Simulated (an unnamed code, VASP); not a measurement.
## Si in VASP and in the unnamed code

```
Si
1.0
    -2.25100    2.36850    1.31325
     2.25100   -2.36850    1.31325
     2.25100    2.36850   -1.31325
Si
2
Direct
  0.80700 0.55700 0.25000
  0.19300 0.44300 0.75000
```

Change from the starting cell: zz strain of +3 %.

Alike in both runs: task single point; functional LDA; k mesh 16 × 16 × 16; occupations fermi-dirac, width 0.05 eV; no spin polarisation.

|  | VASP | unnamed code |
| --- | --- | --- |
| version | VASP 6.6.1 | unnamed code |
| potentials or method | VASP PAW LDA potentials, release 64 (Si), cutoff 520 eV | all-electron LAPW, scalar-relativistic |

The unnamed code gave:

| Property | Result |
| --- | --- |
| pressure (GPa) | 6.7 |
| traceless stress, the component that is largest in VASP (GPa) | 3.74 |
| rms of the force components (eV/Å) | 0.030 |

Estimate VASP's values.

pressure (GPa): 6.8; traceless stress, the component that is largest in VASP (GPa): 3.79; rms of the force components (eV/Å): 0.030.

LDA's correlation is that of Perdew and Zunger in VASP and of Perdew and Wang (1992) in the unnamed code. Atom by atom the forces differ by 0.000 eV/Å (rms over components). The unnamed code ran all-electron here, and VASP with PAW potentials.

How long it took:

|  | VASP | unnamed code |
| --- | --- | --- |
| wall time | not given | 26 s |
| run on | 1 core | 1 thread |
| processor | AMD EPYC 7R13 (Zen 3) | Intel Xeon 6975P-C (Granite Rapids) |
| launch command | `mpirun -np 1 vasp_std > vasp.out` | `dft run input.yaml --threads 1 --pin off --max-ram 3072MiB --backend cpu --events-out ev --progress --plain --runs-dir out` |

Each time is that of a single run on a shared host, so it is rough. A run may also have computed things that aren't shown. The unnamed code was a development build.
